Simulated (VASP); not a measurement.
## Sc3Al: single point with PBEsol

Sc3Al:

```
Sc Al
1.0
     4.37479    0.00000    0.00000
     0.00000    4.37479    0.00000
     0.00000    0.00000    4.37479
Sc Al
3 1
Direct
  0.50000 0.00000 0.50000
  0.00000 0.50000 0.50000
  0.50000 0.50000 0.00000
  0.00000 0.00000 0.11429
```

This cell differs from its parent crystal: atom 4 (Al) moved +0.500 Å along Cartesian [0 0 1].

```yaml
Program: VASP 6.6.1
Task: single point
Functional: PBEsol
Potentials_or_basis: VASP PAW PBE potentials, release 64 (Sc_sv, Al)
Cutoff: 520 eV
k_mesh: 12 × 12 × 12
Occupations: gaussian, width 0.15 eV
Spin: no spin polarisation
```

| Quantity | Value |
| --- | --- |
| Pressure | 3.2 GPa |
| Largest force | 2.455 eV/Å |
| Band gap on the k mesh | zero (bands 18 and 19 overlap by 0.91 eV) |

Forces in eV/Å, atoms in the order of the input:
```
Sc   0.000  0.000  0.833
Sc   0.000  0.000  0.833
Sc   0.000  0.000  0.789
Al   0.000  0.000 -2.455
```

Levels at points of the mesh, in eV from the Fermi level:
| k point | band 16 | band 17 | band 18 | band 19 | band 20 | band 21 |
| --- | --- | --- | --- | --- | --- | --- |
| (0.00, 0.00, 0.00) | -0.98 | -0.61 | -0.61 | -0.44 | 0.89 | 0.89 |
| (0.50, 0.00, 0.00) | -0.82 | -0.72 | 0.08 | 0.14 | 0.89 | 0.94 |
| (0.00, 0.00, 0.50) | -0.84 | -0.84 | 0.07 | 0.26 | 0.94 | 0.94 |
| (0.50, 0.50, 0.00) | -1.45 | -0.70 | 0.24 | 0.52 | 0.52 | 1.14 |
| (0.00, 0.50, 0.50) | -1.43 | -0.95 | 0.20 | 0.38 | 0.53 | 1.16 |
| (0.50, 0.50, 0.50) | -1.47 | -1.08 | -0.67 | -0.67 | 0.54 | 1.44 |

It took 11 min on 1 thread of Intel(R) Xeon(R) Platinum 8259CL CPU @ 2.50GHz (Skylake/Cascade Lake) (shared host), peak memory 0.47 GiB.

Caveat: the cell differs from its parent crystal (atom 4 (Al) moved +0.500 Å along Cartesian [0 0 1]); the cell stands under pressure; the PAW data sets were made with another functional, which shifts forces and pressure a little.
